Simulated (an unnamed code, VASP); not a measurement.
**One calculation of CdTe, two programs**

INCAR

```
PREC = Accurate
ENCUT = 520
EDIFF = 1E-6
ISMEAR = -1
SIGMA = 0.02
LREAL = F
LASPH = T
NELM = 100
ALGO = Normal
ISIF = 2
LWAVE = F
LCHARG = F
LDIPOL = T
IDIPOL = 3
DIPOL = 0.5 0.5 0.500
GGA = PE
NBANDS = 36
```

File KPOINTS:

```
regular mesh
0
Gamma
  6 4 1
```

POSCAR

```
CdTe
1.0
    4.6780529383      0.0000000000      0.0000000000
    0.0000000000      6.6157659109      0.0000000000
    0.0000000000      0.0000000000     20.6781000000
Cd Te
3 3
Direct
    0.2500000000      0.1250000000      0.3868838786
    0.7500000000      0.6250000000      0.5000000000
    0.2500000000      0.1250000000      0.6131161214
    0.7500000000      0.8750000000      0.3868838786
    0.2500000000      0.3750000000      0.5000000000
    0.7500000000      0.8750000000      0.6131161214
```

Input for the unnamed code:

```yaml
crystal:
  lattice:
    - [4.6780529383, 0.0, 0.0]
    - [0.0, 6.6157659109, 0.0]
    - [0.0, 0.0, 20.6781]
  atoms:
    - { symbol: Cd, position: [0.25, 0.125, 0.3868838786] }
    - { symbol: Te, position: [0.75, 0.875, 0.3868838786] }
    - { symbol: Cd, position: [0.75, 0.625, 0.5] }
    - { symbol: Te, position: [0.25, 0.375, 0.5] }
    - { symbol: Cd, position: [0.25, 0.125, 0.6131161214] }
    - { symbol: Te, position: [0.75, 0.875, 0.6131161214] }
kpoints:
  mp_grid: { grid: [6, 4, 1] }
scf:
  occupations: { method: fermi_dirac, width: 0.02 }
hamiltonian:
  xc: pbe
  pseudopotentials: { kind: all_electron, lapw: { basis_error: 0.001 } }
output:
  forces: true
  stress: true
  eigenvalues: true
  populations: true
  dos: { projected: true, de: 0.2, e_range: [-14, 8] }
efield:
  axis: 3
  amplitude: 0
  dipole_correction: true
```

Alike in both runs: task single point; functional PBE; k mesh 6 × 4 × 1; occupations fermi-dirac, width 0.02 eV; no spin polarisation.

|  | VASP | unnamed code |
| --- | --- | --- |
| version | VASP 6.6.1 | unnamed code |
| potentials or method | VASP PAW PBE potentials, release 64 (Cd, Te), cutoff 520 eV | all-electron LAPW, scalar-relativistic |

|  | VASP | unnamed code | unnamed code less VASP |
| --- | --- | --- | --- |
| gap on the k mesh at the Fermi level (eV) | 0.77 | 0.78 | +0.011 |
| rms of the force components (eV/Å) | 0.468 | 0.468 | -0.0001 |

The unnamed code ran all-electron here, and VASP with PAW potentials.

Spin-orbit coupling is off throughout.

Time and hardware:

- unnamed code: 223 s of wall time on 2 threads of an Arm Neoverse V1, started by `dft run input.yaml --threads 2 --pin off --max-ram 4096MiB --backend cpu --events-out ev --progress --plain --runs-dir out`.

Each time is that of a single run on a shared host, so it is rough. A run may also have computed things that aren't shown. The unnamed code was a development build.
